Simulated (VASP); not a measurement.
**Te2Mo: single point with LDA+U**

The system is Te2Mo.

```
CELL_PARAMETERS angstrom
3.51820 0.00000 0.00000
-1.75910 3.04685 0.00000
0.00000 0.00000 13.97360
ATOMIC_POSITIONS crystal
Te 0.33333 0.66667 0.62100
Te 0.66667 0.33333 0.12100
Te 0.33333 0.66667 0.87900
Te 0.66667 0.33333 0.37900
Mo 0.33333 0.66667 0.25000
Mo 0.66667 0.33333 0.75000
```

```yaml
Program: VASP 6.6.1
Task: single point
Functional: LDA
Potentials_or_basis: VASP PAW LDA potentials, release 64 (Te, Mo_sv)
Cutoff: 500 eV
k_mesh: 7 × 7 × 2
Occupations: gaussian, width 0.05 eV
Spin: collinear spin
Starting_moments: "[0.0, 0.0, 0.0, 0.0, 1.0, 1.0] μB"
Fixed_moment: 2 μB
Hubbard_terms: Mo d U = 2.5 eV
Dipole_correction: no
Further_INCAR_settings: ALGO = Normal; EDIFF = 1e-06; NBANDS = 39
```

```
Pressure                                              : 0.2 GPa
Largest force                                         : 0.122 eV/Å
Net moment                                            : 2.00 μB per cell
Site moments                                          : Te -0.00; Mo +0.87 μB
Valence electrons inside the program's atomic spheres : Te 3.44; Mo 12.39
```

Forces on the atoms (eV/Å):
```
Te   0.000  0.000 -0.122
Te   0.000  0.000 -0.122
Te   0.000  0.000  0.122
Te   0.000  0.000  0.122
Mo   0.000  0.000  0.000
Mo   0.000  0.000  0.000
```

Stress tensor (GPa, compression positive):
```
 0.72  0.00  0.00
 0.00  0.72  0.00
 0.00  0.00 -0.71
```

Eigenvalues of the final occupation matrices:
| site | spin | trace | eigenvalues |
| --- | --- | --- | --- |
| site 5 d | 1 | 2.44 | 0.42 0.42 0.49 0.49 0.62 |
| site 5 d | 2 | 1.58 | 0.26 0.28 0.28 0.38 0.38 |
| site 6 d | 1 | 2.44 | 0.42 0.42 0.49 0.49 0.62 |
| site 6 d | 2 | 1.58 | 0.26 0.28 0.28 0.38 0.38 |

It took 4.7 min on 1 thread of Oxide Virtual Turin-like Processor, with other jobs on the host, peak memory 0.28 GiB.

Caveat: spin-orbit coupling is left out, which moves the levels of the heavy elements; the total moment is fixed, so each spin has its own Fermi level and the state may be an excited one; the U is typed as a test and isn't derived for this compound.
